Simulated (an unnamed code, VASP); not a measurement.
One calculation of Al6NiPd5, two programs

File POSCAR:

```
Al6NiPd5
1.0
    4.2973147030      0.0000000000      0.0000000000
    0.0000000000      4.2973147030      0.0000000000
    0.0000000000      0.0000000000      9.2150195591
Al Ni Pd
6 1 5
Direct
    0.0000000000      0.5000000000      0.6592264078
    0.0000000000      0.5000000000      0.0000000000
    0.0000000000      0.5000000000      0.3407735922
    0.5000000000      0.0000000000      0.6592264078
    0.5000000000      0.0000000000      0.0000000000
    0.5000000000      0.0000000000      0.3407735922
    0.0000000000      0.0000000000      0.5000000000
    0.0000000000      0.0000000000      0.8276779425
    0.0000000000      0.0000000000      0.1723220575
    0.5000000000      0.5000000000      0.8323599580
    0.5000000000      0.5000000000      0.1676400420
    0.5000000000      0.5000000000      0.5000000000
```

INCAR.step1

```
PREC = Accurate
ENCUT = 520
ISMEAR = 0
SIGMA = 0.1
LREAL = False
LASPH = True
NELM = 80
NBANDS = 51
GGA = PE
ALGO = Normal
EDIFF = 1E-4
LWAVE = True
LCHARG = False
KPAR = 4
```

Contents of INCAR.step2:

```
PREC = Accurate
ENCUT = 520
EDIFF = 1E-7
ISMEAR = 0
SIGMA = 0.1
LREAL = False
LASPH = True
NELM = 80
ALGO = Normal
ISIF = 2
LWAVE = False
LCHARG = False
METAGGA = R2SCAN
LMIXTAU = True
NBANDS = 51
ISTART = 1
KPAR = 4
```

Contents of KPOINTS:

```
Automatic mesh
0
Gamma
  10 10 4
```

Input for the unnamed code:

```yaml
crystal:
  lattice:
    - [4.297314703, 0.0, 0.0]
    - [0.0, 4.297314703, 0.0]
    - [0.0, 0.0, 9.2150195591]
  atoms:
    - { symbol: Al, position: [0.0, 0.5, 0.6592264078] }
    - { symbol: Al, position: [0.0, 0.5, 0.0] }
    - { symbol: Al, position: [0.0, 0.5, 0.3407735922] }
    - { symbol: Al, position: [0.5, 0.0, 0.6592264078] }
    - { symbol: Al, position: [0.5, 0.0, 0.0] }
    - { symbol: Al, position: [0.5, 0.0, 0.3407735922] }
    - { symbol: Ni, position: [0.0, 0.0, 0.5] }
    - { symbol: Pd, position: [0.0, 0.0, 0.8276779425] }
    - { symbol: Pd, position: [0.0, 0.0, 0.1723220575] }
    - { symbol: Pd, position: [0.5, 0.5, 0.832359958] }
    - { symbol: Pd, position: [0.5, 0.5, 0.167640042] }
    - { symbol: Pd, position: [0.5, 0.5, 0.5] }
basis:
  ecutwfc: 500
kpoints:
  mp_grid: { grid: [10, 10, 4] }
  band_path:
    path:
      - [[0.0, 0.0, 0.0], [0.0, 0.5, 0.0], [0.5, 0.5, 0.0], [0.0, 0.0, 0.0], [0.0, 0.0, 0.5], [0.0, 0.5, 0.5], [0.5, 0.5, 0.5], [0.0, 0.0, 0.5]]
      - [[0.0, 0.5, 0.0], [0.0, 0.5, 0.5]]
      - [[0.5, 0.5, 0.0], [0.5, 0.5, 0.5]]
    npoints: 10
hamiltonian:
  xc: r2scan
scf:
  occupations: { method: gaussian, width: 0.1 }
  n_extra_bands: 30
output:
  forces: true
  stress: true
  eigenvalues: true
  populations: true
  dos: { projected: true, de: 0.02, nscf_kmesh: { grid: [12, 12, 5] } }
  bader: false
```

Alike in both runs: task single point; functional r2SCAN; k mesh 10 × 10 × 4; occupations gaussian, width 0.1 eV; no spin polarisation.

|  | VASP | unnamed code |
| --- | --- | --- |
| version | VASP 6.6.1 | unnamed code |
| potentials or method | VASP PAW PBE potentials, release 64 (Al, Ni, Pd) | scalar-relativistic, plane waves, PAW |
| plane-wave cutoff (eV) | 520 | 500 |
| valence electrons in the cell | 78 | 126 |

```csv
,VASP,unnamed code,unnamed code less VASP
gap on the k mesh at the Fermi level (eV),none,none,-
pressure (GPa),-4.1,-4.1,+0.02
rms of the force components (eV/Å),0.004,0.003,-0.0006
```

VASP's potentials were made for PBE, not for r2SCAN. Atom by atom the forces differ by 0.001 eV/Å (rms over components). A gap of «none» marks a metal or a gap that the smearing closes. VASP's potentials hold 78 valence electrons a cell and the unnamed code's 126, so a difference there can come from the potentials and not from the codes.

How long it took:

|  | unnamed code | VASP |
| --- | --- | --- |
| wall time | 131 s | not given |
| run on | 4 threads | 4 cores (one MPI rank each) |
| processor | Intel Xeon at 2.5 GHz (Skylake/Cascade Lake) | Intel Xeon Platinum 8375C (Ice Lake) |
| launch command | `dft run input.yaml --threads 4 --pin off --max-ram 8192MiB --backend cpu --events-out ev --progress --plain --runs-dir out` | `mpirun -np 4 vasp_std > vasp.out` |

Each time is that of a single run on a shared host, so it is rough. A time includes anything else that the run computed. The unnamed code was a development build.
